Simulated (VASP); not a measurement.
# TaN (Fm-3m) in VASP: a series of runs

The runs below take TaN through single point, relaxation of cell and atoms, with PBEsol.

All numbers are computed with VASP 6.6.1; they aren't measurements. Logs are shortened: lines on timing, memory, paths and dates and some standing lists are left out, and cuts for length are marked.

## (1) The cell of the first run

The structure is cubic, space group Fm-3m (No. 225). Conventional cell: a = 4.376 Å, b = 4.376 Å, c = 4.376 Å, α = 90.00°, β = 90.00°, γ = 90.00°. Ta (site symmetry m-3m) has 6 N at 2.19 Å within 2.9 Å. Within 2.9 Å of N (site symmetry m-3m) lie 6 Ta at 2.19 Å.

## (2) Single point, PBEsol

Contents of INCAR:

```
SYSTEM = TaN
PREC = Accurate
ENCUT = 520
EDIFF = 1E-7
ISMEAR = 0
SIGMA = 0.1
LREAL = .FALSE.
LASPH = .TRUE.
NELM = 60
ALGO = Normal
ISIF = 2
LWAVE = .FALSE.
LCHARG = .FALSE.
GGA = PS
NBANDS = 15
```

Contents of KPOINTS:

```
Automatic mesh
0
G
  16 16 16
  0 0 0
```

Contents of POSCAR:

```
TaN
1.0
    0.0000000000      2.1879241766      2.1879241766
    2.1879241766      0.0000000000      2.1879241766
    2.1879241766      2.1879241766      0.0000000000
Ta N
1 1
Direct
    0.0000000000      0.0000000000      0.0000000000
    0.5000000000      0.5000000000      0.5000000000
```

Potentials or basis: VASP PAW PBE potentials, release 64 (Ta_pv, N).

On the command line:

```sh
$ cat potpaw_PBE.64/Ta_pv/POTCAR potpaw_PBE.64/N/POTCAR > POTCAR
$ mpirun -np 1 vasp_std > vasp.out
```

OUTCAR:

```text
SYSTEM = TaN
   PREC = Accurate
   ENCUT = 520
   EDIFF = 1E-7
   ISMEAR = 0
   LREAL = .FALSE.
   LASPH = .TRUE.
   NELM = 60
   ISIF = 2
   GGA = PS

 ion  position               nearest neighbor table
   1  0.000  0.000  0.000-   2 2.19   2 2.19   2 2.19   2 2.19   2 2.19   2 2.19
   2  0.500  0.500  0.500-   1 2.19   1 2.19   1 2.19   1 2.19   1 2.19   1 2.19

  LATTYP: Found a face centered cubic cell.
 ALAT       =     4.3758483532

  Lattice vectors:

 A1 = (   0.0000000000,   2.1879241766,   2.1879241766)
 A2 = (   2.1879241766,   0.0000000000,   2.1879241766)
 A3 = (   2.1879241766,   2.1879241766,   0.0000000000)

Analysis of symmetry for initial positions (statically):
=====================================================================
 Subroutine PRICEL returns:
 Original cell was already a primitive cell.

 Routine SETGRP: Setting up the symmetry group for a
 face centered cubic supercell.

 Subroutine GETGRP returns: Found 48 space group operations
 (whereof 48 operations were pure point group operations)
 out of a pool of 48 trial point group operations.

The static configuration has the point symmetry O_h .

Analysis of symmetry for dynamics (positions and initial velocities):
=====================================================================
 Subroutine PRICEL returns:
 Original cell was already a primitive cell.

 Routine SETGRP: Setting up the symmetry group for a
 face centered cubic supercell.

 Subroutine GETGRP returns: Found 48 space group operations
 (whereof 48 operations were pure point group operations)
 out of a pool of 48 trial point group operations.

The dynamic configuration has the point symmetry O_h .

 Subroutine INISYM returns: Found 48 space group operations
 (whereof 48 operations are pure point group operations),
 and found     1 'primitive' translations

----------------------------------------------------------------------------------------

                                     Primitive cell

  volume of cell :      20.9472

  direct lattice vectors                    reciprocal lattice vectors
     0.000000000  2.187924177  2.187924177    -0.228527115  0.228527115  0.228527115
     2.187924177  0.000000000  2.187924177     0.228527115 -0.228527115  0.228527115
     2.187924177  2.187924177  0.000000000     0.228527115  0.228527115 -0.228527115

  length of vectors
     3.094192044  3.094192044  3.094192044     0.395820574  0.395820574  0.395820574

  position of ions in fractional coordinates (direct lattice)
     0.000000000  0.000000000  0.000000000
     0.500000000  0.500000000  0.500000000

  ion indices of the primitive-cell ions
   primitive index   ion index
                 1           1
                 2           2

----------------------------------------------------------------------------------------

 KPOINTS: Automatic mesh

Automatic generation of k-mesh.
 Grid dimensions read from file:
 generate k-points for:   16   16   16

 Generating k-lattice:

  Cartesian coordinates                     Fractional coordinates (reciprocal lattice)
    -0.014282945  0.014282945  0.014282945     0.062500000  0.000000000  0.000000000
     0.014282945 -0.014282945  0.014282945     0.000000000  0.062500000  0.000000000
     0.014282945  0.014282945 -0.014282945     0.000000000  0.000000000  0.062500000

  Length of vectors
     0.024738786  0.024738786  0.024738786

  Shift w.r.t. Gamma in fractional coordinates (k-lattice)
     0.000000000  0.000000000  0.000000000

 Subroutine IBZKPT returns following result:
 ===========================================

 Found    145 irreducible k-points:

 Following reciprocal coordinates:
            Coordinates               Weight
  0.000000  0.000000  0.000000      1.000000
  0.062500  0.000000  0.000000      8.000000
  0.125000  0.000000  0.000000      8.000000
  0.187500  0.000000  0.000000      8.000000
  0.250000  0.000000  0.000000      8.000000
  0.312500  0.000000  0.000000      8.000000
[... 16 lines left out ...]
 -0.125000  0.062500  0.000000     24.000000
 -0.062500  0.062500  0.000000     12.000000
 [... further k-points ...]
   k-points           NKPTS =    145   k-points in BZ     NKDIM =    145   number of bands    NBANDS=     15
   number of dos      NEDOS =    301   number of ions     NIONS =      2
   total plane-waves  NPLWV =  13824
   dimension x,y,z NGX =    24 NGY =   24 NGZ =   24
   dimension x,y,z NGXF=    48 NGYF=   48 NGZF=   48
   ions per type =               1   1
   NGX,Y,Z   is equivalent  to a cutoff of  12.89, 12.89, 12.89 a.u.
   NGXF,Y,Z  is equivalent  to a cutoff of  25.79, 25.79, 25.79 a.u.
 SYSTEM =  TaN
   PREC   = accura    normal or accurate (medium, high low for compatibility)
   ISTART =      0    job   : 0-new  1-cont  2-samecut
   ICHARG =      2    charge: 1-file 2-atom 10-const
   ISPIN  =      1    spin polarized calculation?
   LNONCOLLINEAR =      F non collinear calculations
   LSORBIT =      F    spin-orbit coupling
   LASPH  =      T    aspherical Exc in radial PAW
   ENCUT  =  520.0 eV  38.22 Ry    6.18 a.u.   5.75  5.75  5.75*2*pi/ulx,y,z
   NELM   =     60;   NELMIN=  2; NELMDL= -5     # of ELM steps
   EDIFF  = 0.1E-06   stopping-criterion for ELM
   LREAL  =      F    real-space projection
   EDIFFG = 0.1E-05   stopping-criterion for IOM
   NSW    =      0    number of steps for IOM
   IBRION =     -1    ionic relax: 0-MD 1-quasi-New 2-CG
   NFREE  =      0    steps in history (QN), initial steepest desc. (CG)
   ISIF   =      2    stress and relaxation
   ISYM   =      2    0-nonsym 1-usesym 2-fastsym
   POTIM  = 0.5000    time-step for ionic-motion
   TEBEG  =    0.0;   TEEND  =   0.0 temperature during run
   PSTRESS=    0.0 pullay stress
   NELECT =      16.0000    total number of electrons
   NUPDOWN=      -1.0000    fix difference up-down
   EMIN   =  10.00;   EMAX   =-10.00  energy-range for DOS
   EFERMI =   0.00;   METHOD = LEGACY
   ISMEAR =     0;   SIGMA  =   0.10  broadening in eV -4-tet -1-fermi 0-gaus
   EFERMI_NEDOS =   21; number of points for ismear=-14 and -15
   IALGO  =     38    algorithm
   IMIX   =      4    mixing-type and parameters
     AMIX     =   0.40;   BMIX     =  1.00
     AMIX_MAG =   1.60;   BMIX_MAG =  1.00
  volume/ion in A,a.u.               =      10.47        70.68
  Fermi-wavevector in a.u.,A,eV,Ry     =   1.496486  2.827948 30.469830  2.239469
  Thomas-Fermi vector in A             =   2.608496
   LORBIT       =      0    0 simple, 1 ext, 2 COOP (PROOUT), +10 PAW based schemes
   GGA     = PS    functional components
   LHFCALC =     F    Hartree Fock is set to
   AEXX    =    0.0000 exact exchange contribution
   IVDW    =     0    specifies the selected vdW correction
   LEPSILON=     F    determine dielectric tensor
   LRPA    =     F    only Hartree local field effects (RPA)
 non-spin polarized calculation
 Gauss-broadening in eV      SIGMA  =   0.10
  energy-cutoff  :      520.00
  volume of cell :       20.95
 maximum number of plane-waves:       588
   NGX = 11   NGY = 11   NGZ = 11

 number of electron      16.0000001 magnetization

 Free energy of the ion-electron system (eV)
  ---------------------------------------------------
  ext. energy  EPLUGINS =         0.00000000
  ---------------------------------------------------
  free energy    TOTEN  =       -23.21115030 eV

  energy without entropy =      -23.20553052  energy(sigma->0) =      -23.20834041

 E-fermi :   9.5369     XC(G=0): -13.6719

 val. band max:        9.5293626355   @ k =  -0.2500   0.3750   0.1250
 cond. band min:       9.5437175081   @ k =  -0.3125   0.3125   0.1250
 fundamental gap:      0.0143548726
 Fermi energy:         9.5369228137

 k-point     1 :       0.0000    0.0000    0.0000
  band No.  band energies     occupation
      1     -26.1290      2.00000
      2     -26.1290      2.00000
      3     -26.1290      2.00000
      4      -9.3844      2.00000
      5       5.7097      2.00000
      6       5.7097      2.00000
      7       5.7097      2.00000
      8       7.3762      2.00000
      9       7.3762      2.00000
     10       7.3762      2.00000
     11       9.5766      0.57517
     12       9.5766      0.57517
     13      11.2201      0.00000
     14      18.9289      0.00000
     15      21.9452      0.00000

 k-point     2 :       0.0625    0.0000    0.0000
  band No.  band energies     occupation
      1     -26.1667      2.00000
      2     -26.1324      2.00000
      3     -26.1324      2.00000
      4      -9.2852      2.00000
      5       5.1844      2.00000
      6       5.3542      2.00000
      7       5.3542      2.00000
      8       7.5393      2.00000
      9       7.5393      2.00000
     10       7.6158      2.00000
     11       9.9836      0.00000
     12       9.9836      0.00000
     13      11.5104      0.00000
     14      19.2313      0.00000
     15      21.9450      0.00000

 k-point     3 :       0.1250    0.0000    0.0000
  band No.  band energies     occupation
      1     -26.2727      2.00000
      2     -26.1420      2.00000
      3     -26.1420      2.00000
      4      -8.9986      2.00000
      5       4.1292      2.00000
      6       4.6257      2.00000
      7       4.6257      2.00000
      8       7.9156      2.00000
      9       7.9156      2.00000
     10       7.9655      2.00000
     11      10.9675      0.00000
     12      10.9675      0.00000
     13      12.2520      0.00000
     14      20.0695      0.00000
     15      21.9444      0.00000
[... 343 lines left out ...]
 k-point    23 :      -0.1250    0.0625    0.0000
  band No.  band energies     occupation
      1     -26.3342      2.00000
      2     -26.1754      2.00000
      3     -26.1374      2.00000
      4      -8.7929      2.00000
      5       3.4661      2.00000
      6       4.0587      2.00000
      7       4.5442      2.00000
      8       7.8575      2.00000
      9       8.0944      2.00000
     10       8.6940      2.00000
     11      10.6418      0.00000
     12      12.0940      0.00000
     13      12.9160      0.00000
     14      20.6593      0.00000
     15      21.9437      0.00000

 k-point    24 :      -0.0625    0.0625    0.0000
  band No.  band energies     occupation
      1     -26.2189      2.00000
      2     -26.1526      2.00000
      3     -26.1313      2.00000
      4      -9.1256      2.00000
      5       4.4745      2.00000
      6       4.7891      2.00000
      7       5.1395      2.00000
      8       7.5546      2.00000
      9       7.7902      2.00000
     10       8.1009      2.00000
     11      10.0184      0.00000
     12      10.8984      0.00000
     13      12.0228      0.00000
     14      19.7117      0.00000
     15      21.9446      0.00000

 [... further k-points ...]
[... 5 lines left out ...]
  --------------------------------------------------------------------------------------
  -------------------------------------------------------------------------------------
  Total        0.1302301      0.1302301      0.1302301     -0.0000000      0.0000000      0.0000000
  in kB        9.9608242      9.9608242      9.9608242     -0.0000000      0.0000000      0.0000000
  external PRESSURE =       9.9608242 kB  Pullay stress =       0.0000000 kB

 VOLUME and BASIS-vectors are now :
 -----------------------------------------------------------------------------
  energy-cutoff  :      520.00
  volume of cell :       20.95
      direct lattice vectors                 reciprocal lattice vectors
     0.000000000  2.187924177  2.187924177    -0.228527115  0.228527115  0.228527115
     2.187924177  0.000000000  2.187924177     0.228527115 -0.228527115  0.228527115
     2.187924177  2.187924177  0.000000000     0.228527115  0.228527115 -0.228527115

 POSITION                                       TOTAL-FORCE (eV/Angst)
 -----------------------------------------------------------------------------------
      0.00000      0.00000      0.00000         0.000000      0.000000      0.000000
      2.18792      2.18792      2.18792         0.000000      0.000000      0.000000
 -----------------------------------------------------------------------------------
    total drift:                                0.000000     -0.000000     -0.000000

  FREE ENERGIE OF THE ION-ELECTRON SYSTEM (eV)
  ---------------------------------------------------
  free  energy   TOTEN  =       -23.2111503043 eV

  energy  without entropy=      -23.2055305206  energy(sigma->0) =      -23.20834041
```

It took 28 s on 1 thread of Intel Xeon Platinum 8259CL at 2.50GHz (Skylake/Cascade Lake), shared host; peak memory 0.17 GiB.

Results:

```
Free energy            : -23.2112 eV
Pressure               : 1.0 GPa
Band gap on the k mesh : zero (band 8 reaches 11.50 eV, above the bottom of band 9 at 7.38 eV)
```

Caveat: the PAW data sets were made with another functional, which shifts forces and pressure a little; spin-orbit coupling is left out, which moves the levels of the heavy elements.

## (3) Relaxation of cell and atoms, PBEsol

Contents of INCAR:

```
SYSTEM = TaN
PREC = Accurate
ENCUT = 600
EDIFF = 1E-6
ISMEAR = 0
SIGMA = 0.1
LREAL = .False.
LASPH = .True.
NELM = 80
ALGO = Normal
ISIF = 3
LWAVE = .False.
LCHARG = .False.
GGA = PS
IBRION = 2
NSW = 80
EDIFFG = -0.01
```

Contents of KPOINTS:

```
Automatic mesh
0
Gamma
  16 16 16
  0 0 0
```

Contents of POSCAR:

```
TaN
1.0
    0.0000000000      2.1886554857      2.1886554857
    2.1886554857      0.0000000000      2.1886554857
    2.1886554857      2.1886554857      0.0000000000
Ta N
1 1
Direct
    0.0000000000      0.0000000000      0.0000000000
    0.5000000000      0.5000000000      0.5000000000
```

Potentials or basis: VASP PAW PBE potentials, release 64 (Ta_pv, N).

On the command line:

```sh
$ cat potpaw_PBE.64/Ta_pv/POTCAR potpaw_PBE.64/N/POTCAR > POTCAR
$ mpirun -np 1 vasp_std > vasp.out
```

Run time: 88 s. Hardware: 1 thread of Intel Xeon Platinum 8259CL at 2.50GHz (Skylake/Cascade Lake), shared host; peak memory 0.2 GiB.

It converged, with:

```yaml
Free_energy: -23.2136 eV
Relaxed_volume: 10.50 Å³/atom
Relaxed_cell: a = 3.097 Å, b = 3.097 Å, c = 3.097 Å, α = 60.00°, β = 60.00°, γ = 60.00°
Space_group_after_relaxing_to_0.05_Å: Fm-3m (No. 225)
Energy_gained_by_relaxing: 0.0 meV/atom
Ionic_steps: 3
Pressure_after_relaxing: 0.0 GPa
Band_gap_on_the_k_mesh: zero (band 8 reaches 11.47 eV, above the bottom of band 9 at 7.36 eV)
```

Final structure:
```
CELL_PARAMETERS angstrom
0.00000 2.18972 2.18972
2.18972 0.00000 2.18972
2.18972 2.18972 0.00000
ATOMIC_POSITIONS crystal
Ta 0.00000 0.00000 0.00000
N 0.50000 0.50000 0.50000
```

Levels at points of the mesh, in eV from the Fermi level:
```
           k point  band 6  band 7  band 8  band 9  band 10  band 11
(0.00, 0.00, 0.00)   -3.82   -3.82   -2.15   -2.15    -2.15     0.04
(0.50, 0.00, 0.00)   -7.67   -7.67    1.96    1.96     2.06     3.86
(0.50, 0.50, 0.00)   -5.58   -4.63   -4.63    2.14     3.65     3.65
```

Caveat: the PAW data sets were made with another functional, which shifts forces and pressure a little; spin-orbit coupling is left out, which moves the levels of the heavy elements.

## (4) Single point, PBEsol

Contents of INCAR:

```
SYSTEM = TaN
PREC = Accurate
ENCUT = 600
EDIFF = 1E-6
ISMEAR = 0
SIGMA = 0.1
LREAL = .FALSE.
LASPH = .TRUE.
NELM = 120
ALGO = Normal
ISIF = 2
LWAVE = .FALSE.
LCHARG = .FALSE.
GGA = PS
NBANDS = 16
GGA_COMPAT = .FALSE.
```

Contents of KPOINTS:

```
Automatic mesh
0
G
  16 16 16
  0 0 0
```

Contents of POSCAR:

```
TaN
1.0
    0.0000000000      2.1879241766      2.1879241766
    2.1879241766      0.0000000000      2.1879241766
    2.1879241766      2.1879241766      0.0000000000
Ta N
1 1
Direct
    0.0000000000      0.0000000000      0.0000000000
    0.5000000000      0.5000000000      0.5000000000
```

Potentials or basis: VASP PAW PBE potentials, release 64 (Ta_sv_GW, N).

On the command line:

```sh
$ cat potpaw_PBE.64/Ta_sv_GW/POTCAR potpaw_PBE.64/N/POTCAR > POTCAR
$ mpirun -np 1 vasp_std > vasp.out
```

It took 56 s on 1 thread of Intel Xeon Platinum 8259CL at 2.50GHz (Skylake/Cascade Lake), shared host; peak memory 0.21 GiB.

The run converged. Its results:

```yaml
Free_energy: -25.7573 eV
Pressure: 0.1 GPa
Band_gap_on_the_k_mesh: zero (band 9 reaches 15.84 eV, above the bottom of band 10 at 11.71 eV)
```

Levels at points of the mesh, in eV from the Fermi level:
```tsv
k point	band 6	band 7	band 8	band 9	band 10	band 11	band 12	band 13
(0.00, 0.00, 0.00)	-3.83	-3.83	-3.83	-2.15	-2.15	-2.15	0.05	0.05
(0.50, 0.00, 0.00)	-10.51	-7.68	-7.68	1.97	1.97	2.06	3.83	7.73
(0.50, 0.50, 0.00)	-6.64	-5.58	-4.63	-4.63	2.16	3.67	3.67	4.74
```

Caveat: the PAW data sets were made with another functional, which shifts forces and pressure a little; spin-orbit coupling is left out, which moves the levels of the heavy elements.

## (5) Overview

| task | potentials or basis | cell | cutoff (eV) | second run | gap on the mesh (eV) | pressure (GPa) |
| --- | --- | --- | --- | --- | --- | --- |
| single point | VASP PAW PBE potentials, release 64 (Ta_pv, N) | a = 3.094 Å, angles 60.0°, 2 atoms | 520 | - | none | 1.0 |
| relaxation of cell and atoms | VASP PAW PBE potentials, release 64 (Ta_pv, N) | relaxed from a = 3.095 Å, angles 60.0°, 2 atoms | 600 | - | none | 0.0 |
| single point | VASP PAW PBE potentials, release 64 (Ta_sv_GW, N) | a = 3.094 Å, angles 60.0°, 2 atoms | 600 | valence_matched | none | 0.1 |

Alike in all rows: level PBEsol; no spin polarisation; k mesh 16 × 16 × 16; smearing gaussian 0.1 eV.

Caveats: the PAW data sets were made with another functional, which shifts forces and pressure a little; spin-orbit coupling is left out, which moves the levels of the heavy elements.

Absolute energies hang on the potentials; compare differences alone.
